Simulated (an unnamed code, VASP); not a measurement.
**One calculation of Pd4Pt, two programs**

File INCAR:

```
SYSTEM = Pd4Pt
PREC = Accurate
ENCUT = 600
EDIFF = 1E-6
ISMEAR = 0
SIGMA = 0.2
LREAL = .FALSE.
LASPH = .TRUE.
NELM = 60
ALGO = Normal
ISIF = 3
LWAVE = .FALSE.
LCHARG = .FALSE.
GGA = PE
IBRION = 2
NSW = 36
EDIFFG = -0.08
```

The input KPOINTS:

```
Automatic mesh
0
G
  4 4 4
  0 0 0
```

POSCAR

```
Pd4Pt
1.0
   -2.6425715400      2.6425715400      2.6425715400
    2.6425715400     -2.6425715400      2.6425715400
    2.6425715400      2.6425715400     -2.6425715400
Pd Pt
4 1
Direct
    0.0000000000      0.0000000000      0.5000000000
    0.0000000000      0.5000000000      0.0000000000
    0.5000000000      0.0000000000      0.0000000000
    0.5000000000      0.5000000000      0.5000000000
    0.0000000000      0.0000000000      0.0000000000
```

Input for the unnamed code:

```yaml
crystal:
  lattice:
    - [-2.64257154, 2.64257154, 2.64257154]
    - [2.64257154, -2.64257154, 2.64257154]
    - [2.64257154, 2.64257154, -2.64257154]
  atoms:
    - { symbol: Pd, position: [0.0, 0.0, 0.5] }
    - { symbol: Pd, position: [0.0, 0.5, 0.0] }
    - { symbol: Pd, position: [0.5, 0.0, 0.0] }
    - { symbol: Pd, position: [0.5, 0.5, 0.5] }
    - { symbol: Pt, position: [0.0, 0.0, 0.0] }
basis:
  ecutwfc: 420
kpoints:
  mp_grid: { grid: [4, 4, 4] }
hamiltonian:
  xc: pbe
scf:
  occupations: { method: gaussian, width: 0.2 }
  lower_state_search: "off"
output:
  forces: true
  stress: true
  eigenvalues: true
relax:
  adjacent_minimum: "off"
  f_tol: 0.08
  max_steps: 16
  cell: { stress_tol: 0.8 }
```

Change from the starting cell: species swapped into the MnGa4 type (Im-3m, No. 229).

Alike in both runs: task relaxation of cell and atoms; functional PBE; k mesh 4 × 4 × 4; occupations gaussian, width 0.2 eV; no spin polarisation.

```csv
,VASP,unnamed code
version,VASP 6.6.1,unnamed code
potentials or method,"VASP PAW PBE potentials, release 64 (Pd, Pt)","scalar-relativistic, plane waves, PAW"
plane-wave cutoff (eV),600,420
valence electrons in the cell,50,90
```

```tsv
	VASP	unnamed code	unnamed code less VASP
gap on the k mesh at the Fermi level, each at its own relaxed structure (eV)	none	none	-
relaxed volume (Å³/atom)	20.02	20.04	+0.021
relaxed length of the cell vector where the two differ most in proportion (Å)	5.066	5.068	+0.0017
```

A gap of «none» marks a metal or a gap that the smearing closes. VASP's potentials hold 50 valence electrons a cell and the unnamed code's 90, so a difference there can come from the potentials and not from the codes.

The k mesh is coarse, so the values compare programs but aren't converged. Neither program's run includes spin-orbit coupling. Noted on VASP's run: the volume moved by over 15 %.

Cost of the runs:

- unnamed code: 11 s of wall time on 1 thread of an Intel Xeon Platinum 8488C (Sapphire Rapids), started by `dft run input.yaml --threads 1 --pin off --max-ram 2560MiB --backend cpu --events-out ev --progress --plain --runs-dir out`.

Each run was timed once on a host shared with other jobs, which can slow it. The unnamed code's time covers its whole relaxation, of 8 steps. The unnamed code was a development build.
